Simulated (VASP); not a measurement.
Hf4H3, 7 atoms in the cell. Symmetry: F-43m, No. 216, cubic system. The conventional cell has a = 8.668 Å, b = 8.668 Å, c = 8.668 Å, α = 90.00°, β = 90.00°, γ = 90.00°. Within 2.5 Å of Hf (site symmetry 3m) lie 2 H at 1.87 to 1.88 Å. Within 2.5 Å of H (site symmetry -43m) lie 4 Hf at 1.87 Å. H (site symmetry -43m) has 12 Hf at 3.59 Å and 10 H at 3.75 to 4.33 Å within 4.7 Å. H (site symmetry -43m) has 4 Hf at 1.88 Å within 2.5 Å. The cell was generated, and may not be a known phase.

* Program: VASP 6.6.1
* Task: single point
* Functional: PBE
* Potentials or basis: VASP PAW PBE potentials, release 64 (Hf_pv, H)
* Cutoff: 500 eV
* k mesh: 4 × 4 × 4
* Occupations: gaussian, width 0.2 eV
* Spin: no spin polarisation
* Dipole correction: no
* Further INCAR settings: ALGO = Normal; EDIFF = 1e-06; NBANDS = 30

Potentials or basis: VASP PAW PBE potentials, release 64 (Hf_pv, H).

The run is started by

```console
$ cat potpaw_PBE.64/Hf_pv/POTCAR potpaw_PBE.64/H/POTCAR > POTCAR
$ mpirun -np 1 vasp_std > vasp.out
```

Hardware: 1 thread of Intel Xeon 8481C (shared host).

Question: How long does it take, and how much memory?

Answer: It took 70 s on 1 thread of Intel Xeon 8481C, with other jobs on the host, peak memory 0.32 GiB. Counts: scf iterations 13, k points 8.
